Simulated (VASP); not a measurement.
# WSe2: single point with r2SCAN

The system is WSe2, a slab with vacuum.

```
CELL_PARAMETERS angstrom
3.49900 0.13153 -0.15823
-1.63559 3.02676 0.19508
-0.79531 0.67300 16.97287
ATOMIC_POSITIONS crystal
W 0.99239 0.00129 0.00093
Se 0.33006 0.66127 0.09770
Se 0.34422 0.67077 0.90137
```

This cell differs from its parent crystal: atoms moved at random and the cell strained at random.

```yaml
Program: VASP 6.6.1
Task: single point
Functional: r2SCAN
Potentials_or_basis: VASP PAW PBE potentials, release 64 (W_sv, Se)
Cutoff: 520 eV
k_mesh: 12 × 12 × 2
Occupations: gaussian, width 0.05 eV
Spin: no spin polarisation
```

```
Largest force          : 1.709 eV/Å
Band gap on the k mesh : 0.86 eV (least direct gap 1.00 eV)
```

Forces in eV/Å, atoms in the order of the input:
```
W   -0.191  0.278 -0.903
Se   1.205 -0.859 -0.344
Se  -1.013  0.581  1.247
```

Levels at points of the mesh, in eV from the valence-band top:
```tsv
k point	band 9	band 10	band 11	band 12	band 13	band 14	band 15	band 16	band 17	band 18
(0.00, 0.00, 0.00)	-2.80	-2.04	-1.68	-1.45	0.00	1.95	2.05	2.48	3.00	4.19
(0.50, 0.00, 0.00)	-4.18	-2.96	-2.27	-1.20	-0.93	1.48	1.96	3.39	3.46	4.70
(0.00, 0.50, 0.00)	-4.16	-3.18	-2.20	-1.42	-0.80	1.41	2.13	3.34	3.43	4.67
(0.50, 0.50, 0.00)	-4.08	-3.71	-2.04	-1.99	-0.58	1.63	2.08	3.09	3.75	4.56
(0.00, 0.00, 0.50)	-2.80	-2.04	-1.68	-1.45	0.00	1.95	2.05	2.48	3.00	4.20
(0.50, 0.00, 0.50)	-4.18	-2.96	-2.27	-1.20	-0.93	1.48	1.96	3.39	3.46	4.70
(0.00, 0.50, 0.50)	-4.16	-3.18	-2.20	-1.42	-0.80	1.41	2.13	3.34	3.43	4.67
(0.50, 0.50, 0.50)	-4.08	-3.71	-2.04	-1.99	-0.58	1.63	2.08	3.09	3.75	4.56
```

It took 80 min on 1 thread of Intel Xeon 8259CL (shared host), peak memory 0.71 GiB.

Caveat: the cell differs from its parent crystal (atoms moved at random and the cell strained at random); there is no dipole correction, which matters where the two faces differ; the PAW data sets were made with another functional, which shifts forces and pressure a little; spin-orbit coupling is left out, which moves the levels of the heavy elements.
